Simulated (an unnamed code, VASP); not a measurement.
**ZrSnTe4 in VASP and in the unnamed code**

```
Zr Sn Te
1.0
     5.88085    0.00000    0.00000
     0.00000    5.88085    0.00000
     0.00000    0.00000    6.16733
Zr Sn Te
1 1 4
Direct
  0.00000 0.00000 0.50000
  0.00000 0.00000 0.00000
  0.00000 0.50000 0.00000
  0.50000 0.00000 0.00000
  0.00000 0.50000 0.50000
  0.50000 0.00000 0.50000
```

Alike in both runs: functional PBE; k mesh 4 × 4 × 4; occupations gaussian, width 0.1 eV; no spin polarisation.

The unnamed code relaxed the structure, and its values are those at the end. VASP's run is a single point on that final structure, the one shown.

```csv
,VASP,unnamed code
version,VASP 6.6.1,unnamed code
potentials or method,"VASP PAW PBE potentials, release 64 (Zr_sv, Sn_d, Te)","scalar-relativistic, plane waves, PAW"
plane-wave cutoff (eV),520,420
valence electrons in the cell,50,90
```

|  | VASP | unnamed code | unnamed code less VASP |
| --- | --- | --- | --- |
| gap on the k mesh at the Fermi level (eV) | none | none | - |
| pressure (GPa) | 0.1 | 0.1 | +0.02 |

A gap of «none» marks a metal or a gap that the smearing closes. VASP's potentials hold 50 valence electrons a cell and the unnamed code's 90, so a difference there can come from the potentials and not from the codes.

Spin-orbit coupling is off throughout.

Cost of the runs:

- unnamed code: 157 s of wall time on 1 thread of an Intel Xeon at 2.5 GHz (Skylake/Cascade Lake), started by `dft run input.yaml --threads 1 --pin off --max-ram 2560MiB --backend cpu --events-out ev --progress --plain --runs-dir out`.

Each run was timed once on a host shared with other jobs, which can slow it. The unnamed code's time covers its whole relaxation, of 6 steps. The unnamed code was a development build. These times show the scale of the cost.
